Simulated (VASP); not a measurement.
# Br (Im-3m) in VASP: further runs, part 2 of 3

VASP 6.6.1. Earlier steps stand in the parts before.

## (3) Electric field gradients, PBE (27.24 Å³/atom)

This run uses another cell than the first one, of 27.24 Å³/atom.

Contents of INCAR:

```
SYSTEM = Br
PREC     = Accurate       ! precision mode
ENCUT    = 400            ! plane-wave cutoff, eV
EDIFF    = 1E-8           ! SCF threshold, eV
ISMEAR   = -1             ! smearing method
SIGMA    = 0.05           ! smearing width, eV
LREAL    = .False.        ! projectors in reciprocal space
LASPH    = .True.         ! aspherical terms in the spheres
NELM     = 120            ! most SCF steps
ALGO     = Normal         ! electronic algorithm
ISIF     = 2              ! what is computed and relaxed
LWAVE    = .False.        ! write WAVECAR
LCHARG   = .False.        ! write CHGCAR
GGA      = PE             ! functional
LEFG     = .True.       
NBANDS   = 10             ! bands
GGA_COMPAT= .False.
```

Contents of KPOINTS:

```
regular mesh
0
Gamma
  20 20 20
  0 0 0
```

Contents of POSCAR:

```
Br
1.0
   -1.8955395378      1.8955395378      1.8955395378
    1.8955395378     -1.8955395378      1.8955395378
    1.8955395378      1.8955395378     -1.8955395378
Br
1
Direct
    0.0000000000      0.0000000000      0.0000000000
```

Potentials or basis: VASP PAW PBE potentials, release 64 (Br).

On the command line:

```sh
$ cat potpaw_PBE.64/Br/POTCAR > POTCAR
$ mpirun -np 1 vasp_std > vasp.out
```

OUTCAR:

```text
SYSTEM = Br
   PREC = Accurate
   ENCUT = 400
   EDIFF = 1E-8
   ISMEAR = -1
   LREAL = .False.
   LASPH = .True.
   NELM = 120
   ISIF = 2
   GGA = PE

 ion  position               nearest neighbor table
   1  0.000  0.000  0.000-

  LATTYP: Found a body centered cubic cell.
 ALAT       =     3.7910790756

  Lattice vectors:

 A1 = (  -1.8955395378,   1.8955395378,   1.8955395378)
 A2 = (   1.8955395378,  -1.8955395378,   1.8955395378)
 A3 = (   1.8955395378,   1.8955395378,  -1.8955395378)

Analysis of symmetry for initial positions (statically):
=====================================================================
 Subroutine PRICEL returns:
 Original cell was already a primitive cell.

 Routine SETGRP: Setting up the symmetry group for a
 body centered cubic supercell.

 Subroutine GETGRP returns: Found 48 space group operations
 (whereof 48 operations were pure point group operations)
 out of a pool of 48 trial point group operations.

The static configuration has the point symmetry O_h .

Analysis of symmetry for dynamics (positions and initial velocities):
=====================================================================
 Subroutine PRICEL returns:
 Original cell was already a primitive cell.

 Routine SETGRP: Setting up the symmetry group for a
 body centered cubic supercell.

 Subroutine GETGRP returns: Found 48 space group operations
 (whereof 48 operations were pure point group operations)
 out of a pool of 48 trial point group operations.

The dynamic configuration has the point symmetry O_h .

 Subroutine INISYM returns: Found 48 space group operations
 (whereof 48 operations are pure point group operations),
 and found     1 'primitive' translations

----------------------------------------------------------------------------------------

                                     Primitive cell

  volume of cell :      27.2432

  direct lattice vectors                    reciprocal lattice vectors
    -1.895539538  1.895539538  1.895539538     0.000000000  0.263777141  0.263777141
     1.895539538 -1.895539538  1.895539538     0.263777141  0.000000000  0.263777141
     1.895539538  1.895539538 -1.895539538     0.263777141  0.263777141  0.000000000

  length of vectors
     3.283170787  3.283170787  3.283170787     0.373037210  0.373037210  0.373037210

  position of ions in fractional coordinates (direct lattice)
     0.000000000  0.000000000  0.000000000

  ion indices of the primitive-cell ions
   primitive index   ion index
                 1           1

----------------------------------------------------------------------------------------

 KPOINTS: regular mesh

Automatic generation of k-mesh.
 Grid dimensions read from file:
 generate k-points for:   20   20   20

 Generating k-lattice:

  Cartesian coordinates                     Fractional coordinates (reciprocal lattice)
     0.000000000  0.013188857  0.013188857     0.050000000  0.000000000  0.000000000
     0.013188857  0.000000000  0.013188857     0.000000000  0.050000000  0.000000000
[... 71 lines left out ...]
   EMIN   =  10.00;   EMAX   =-10.00  energy-range for DOS
   EFERMI =   0.00;   METHOD = LEGACY
   ISMEAR =    -1;   SIGMA  =   0.05  broadening in eV -4-tet -1-fermi 0-gaus
   EFERMI_NEDOS =   21; number of points for ismear=-14 and -15
   IALGO  =     38    algorithm
   IMIX   =      4    mixing-type and parameters
     AMIX     =   0.40;   BMIX     =  1.00
     AMIX_MAG =   1.60;   BMIX_MAG =  1.00
  volume/ion in A,a.u.               =      27.24       183.85
  Fermi-wavevector in a.u.,A,eV,Ry     =   1.040770  1.966770 14.737854  1.083202
  Thomas-Fermi vector in A             =   2.175360
   LORBIT       =      0    0 simple, 1 ext, 2 COOP (PROOUT), +10 PAW based schemes
   GGA     = PE    functional components
   LHFCALC =     F    Hartree Fock is set to
   AEXX    =    0.0000 exact exchange contribution
   IVDW    =     0    specifies the selected vdW correction
   LEPSILON=     F    determine dielectric tensor
   LRPA    =     F    only Hartree local field effects (RPA)
 non-spin polarized calculation
  energy-cutoff  :      400.00
  volume of cell :       27.24
 maximum number of plane-waves:       531
 NGX is ok and might be reduce to    24
   NGX = 11   NGY = 11   NGZ = 11

 number of electron       6.9999997 magnetization

 Free energy of the ion-electron system (eV)
  ---------------------------------------------------
  ext. energy  EPLUGINS =         0.00000000
  ---------------------------------------------------
  free energy    TOTEN  =        -1.01724693 eV

  energy without entropy =       -0.99908351  energy(sigma->0) =       -1.00816522

 E-fermi :   1.3204     XC(G=0):  -9.1491

 val. band max:        1.3149986077   @ k =  -0.2500   0.3000   0.1000
 cond. band min:       1.3245805112   @ k =   0.3500   0.2000  -0.0000
 fundamental gap:      0.0095819035
 Fermi energy:         1.3204192573

 k-point     1 :       0.0000    0.0000    0.0000
  band No.  band energies     occupation
      1     -13.8720      2.00000
      2       2.0101      0.00000
      3       2.0101      0.00000
      4       2.0101      0.00000
      5       9.0136      0.00000
      6      13.9863      0.00000
      7      13.9863      0.00000
      8      13.9863      0.00000
      9      16.5873      0.00000
     10      16.5873      0.00000
[... 287 lines left out ...]
 k-point    24 :       0.2500    0.1000    0.0000
  band No.  band energies     occupation
      1     -13.0119      2.00000
      2      -1.5464      2.00000
      3       0.8148      1.99992
      4       1.6564      0.00241
      5      10.2799      0.00000
      6      11.8453      0.00000
      7      13.8635      0.00000
      8      16.1161      0.00000
      9      17.7816      0.00000
     10      18.9286      0.00000

 [... further k-points ...]

------------------------ aborting loop because EDIFF is reached ----------------------------------------

  FORCE on cell =-STRESS in cart. coord.  units (eV):
  Direction    XX          YY          ZZ          XY          YZ          ZX
  --------------------------------------------------------------------------------------
  -------------------------------------------------------------------------------------
  Total       -0.0935384     -0.0935384     -0.0935384     -0.0000000     -0.0000000     -0.0000000
  in kB       -5.5010059     -5.5010059     -5.5010059     -0.0000000     -0.0000000     -0.0000000
  external PRESSURE =      -5.5010059 kB  Pullay stress =       0.0000000 kB

 VOLUME and BASIS-vectors are now :
 -----------------------------------------------------------------------------
  energy-cutoff  :      400.00
  volume of cell :       27.24
      direct lattice vectors                 reciprocal lattice vectors
    -1.895539538  1.895539538  1.895539538     0.000000000  0.263777141  0.263777141
     1.895539538 -1.895539538  1.895539538     0.263777141  0.000000000  0.263777141
     1.895539538  1.895539538 -1.895539538     0.263777141  0.263777141  0.000000000

 POSITION                                       TOTAL-FORCE (eV/Angst)
 -----------------------------------------------------------------------------------
      0.00000      0.00000      0.00000         0.000000      0.000000      0.000000
 -----------------------------------------------------------------------------------
    total drift:                                0.000000      0.000000     -0.000000

  FREE ENERGIE OF THE ION-ELECTRON SYSTEM (eV)
  ---------------------------------------------------
  free  energy   TOTEN  =        -1.0172469294 eV

  energy  without entropy=       -0.9990835141  energy(sigma->0) =       -1.00816522

 Electric field gradients (V/A^2)
---------------------------------------------------------------------
 ion       V_xx      V_yy      V_zz      V_xy      V_xz      V_yz
---------------------------------------------------------------------
   1       0.000     0.000     0.000    -0.000    -0.000    -0.000
---------------------------------------------------------------------

 Electric field gradients after diagonalization (V/A^2)
 (convention: |V_zz| > |V_xx| > |V_yy|)
----------------------------------------------------------------------
 ion       V_xx      V_yy      V_zz     asymmetry (V_yy - V_xx)/ V_zz
----------------------------------------------------------------------
   1       0.000     0.000    -0.000       0.000
----------------------------------------------------------------------

           NMR quadrupolar parameters

 Cq : quadrupolar parameter    Cq=e*Q*V_zz/h
 eta: asymmetry parameters     (V_yy - V_xx)/ V_zz
 Q  : nuclear electric quadrupole moment in mb (millibarn)
----------------------------------------------------------------------
 ion       Cq(MHz)       eta       Q (mb)
----------------------------------------------------------------------
   1      -0.000       0.000       1.000
----------------------------------------------------------------------
```

Wall time 26 s (1 thread of Intel Xeon 8481C, shared host); peak memory 0.16 GiB.

Results:

* Free energy: -1.0172 eV
* Pressure: -0.6 GPa
* Band gap on the k mesh: zero (an odd number of electrons rules out a gap without spin polarisation)
* Largest electric field gradient by atom: under 0.05 V/Å² on every atom

Levels at points of the mesh, in eV from the Fermi level:
| k point | band 2 | band 3 | band 4 | band 5 | band 6 | band 7 |
| --- | --- | --- | --- | --- | --- | --- |
| (0.00, 0.00, 0.00) | 0.69 | 0.69 | 0.69 | 7.69 | 12.67 | 12.67 |
| (0.50, 0.00, 0.00) | -4.32 | -0.75 | 0.44 | 7.60 | 9.71 | 15.84 |
| (0.50, 0.50, 0.50) | -2.46 | -2.46 | -2.46 | 6.56 | 6.56 | 19.62 |

Caveat: an odd number of electrons without spin polarisation forces a metal; a magnetic or distorted state may lie lower.

(Continued in part 3 of 3.)
